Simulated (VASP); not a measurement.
Set up this calculation in VASP 6.6.1, as the native input.

* Task: single point
* Functional: PBE
* Dispersion: D3(BJ)
* Potentials or basis: VASP PAW PBE potentials, release 64 (Si)
* Cutoff: 520 eV
* k mesh: 9 × 9 × 1
* Occupations: gaussian, width 0.1 eV
* Spin: no spin polarisation
* Dipole correction: yes
* Further INCAR settings: ALGO = Normal; EDIFF = 1e-06; NBANDS = 16

The structure of Si lies in POSCAR:

```
Si
1.0
    3.8472023583      0.0000000000      0.0000000000
   -1.9236011792      3.3317749758      0.0000000000
    0.0000000000      0.0000000000     18.4446971468
Si
4
Direct
    0.3333333333      0.6666666667      0.2695814702
    0.6666666667      0.3333333333      0.2439725610
    0.1666666667      1.3333333333      0.5256089091
    0.5000000000      1.0000000000      0.5000000000
```

This cell differs from its parent crystal: layers slid over each other.

The input as run:

INCAR

```
SYSTEM = Si
PREC     = Accurate       ! precision mode
ENCUT    = 520            ! plane-wave cutoff, eV
EDIFF    = 1E-6           ! SCF threshold, eV
ISMEAR   = 0              ! smearing method
SIGMA    = 0.1            ! smearing width, eV
LREAL    = .FALSE.        ! projectors in reciprocal space
LASPH    = .TRUE.         ! aspherical terms in the spheres
NELM     = 100            ! most SCF steps
ALGO     = Normal         ! electronic algorithm
ISIF     = 2              ! what is computed and relaxed
LWAVE    = .FALSE.        ! write WAVECAR
LCHARG   = .FALSE.        ! write CHGCAR
LDIPOL   = .TRUE.       
IDIPOL   = 3            
DIPOL    = 0.5 0.5 0.385
GGA      = PE             ! functional
IVDW     = 12             ! dispersion correction
NBANDS   = 16             ! bands
```

KPOINTS

```
Automatic mesh
0
G
  9 9 1
  0 0 0
```

Potentials or basis: VASP PAW PBE potentials, release 64 (Si).

The run is started by

```console
$ cat potpaw_PBE.64/Si/POTCAR > POTCAR
$ mpirun -np 1 vasp_std > vasp.out
```

It gave:

```yaml
Largest_force: 0.126 eV/Å
Band_gap_on_the_k_mesh: 0.24 eV
Dispersion_energy_per_atom: -0.232 eV
```

Caveat: the cell differs from its parent crystal (layers slid over each other).

Run time: 4.1 min on 1 thread of Intel(R) Xeon(R) Platinum 8375C CPU @ 2.90GHz (Ice Lake) (shared host), peak memory 0.36 GiB.
